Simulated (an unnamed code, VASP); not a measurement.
Two plane-wave programs on KBr

```
K Br
1.0
     4.58129    0.00000    0.00000
    -2.29064    3.96751    0.00000
     0.00000    0.00000   23.26414
K Br
6 6
Direct
  0.00000 0.00000 0.99886
  0.33333 0.66667 0.16667
  0.00000 0.00000 0.33448
  0.66667 0.33333 0.49886
  0.33333 0.66667 0.66667
  0.66667 0.33333 0.83448
  0.66667 0.33333 0.08125
  0.66667 0.33333 0.25208
  0.33333 0.66667 0.41667
  0.00000 0.00000 0.58125
  0.00000 0.00000 0.75208
  0.33333 0.66667 0.91667
```

Alike in both runs: functional PBEsol; k mesh 6 × 6 × 1; occupations gaussian, width 0.02 eV; no spin polarisation.

The unnamed code relaxed the structure, and its values are those at the end. VASP's run is a single point on that final structure, the one shown.

```csv
,VASP,unnamed code
version,VASP 6.6.1,unnamed code
potentials or method,"VASP PAW PBE potentials, release 64 (K_sv, Br)","scalar-relativistic, plane waves, PAW"
plane-wave cutoff (eV),520,420
valence electrons in the cell,96,96
```

```csv
,VASP,unnamed code,unnamed code less VASP
gap on the k mesh at the Fermi level (eV),4.20,4.20,+0.002
least direct gap on the mesh (eV),4.20,4.20,+0.002
pressure (GPa),0.1,0.0,-0.05
```

VASP's potentials were made for PBE, not for PBEsol.

Time and hardware:

|  | unnamed code | VASP |
| --- | --- | --- |
| wall time | 67 s | not given |
| run on | 1 thread | 1 core |
| processor | Arm Neoverse V2 | AMD EPYC 9R45 (Zen 5) |
| launch command | `dft run input.yaml --threads 1 --pin off --max-ram 2560MiB --backend cpu --events-out ev --progress --plain --runs-dir out` | `mpirun -np 1 vasp_std > vasp.out` |

Each time is that of a single run on a host shared with other jobs, which can slow it. The unnamed code's time covers its whole relaxation, of 5 steps. The unnamed code was a development build. These times show the scale of the cost.
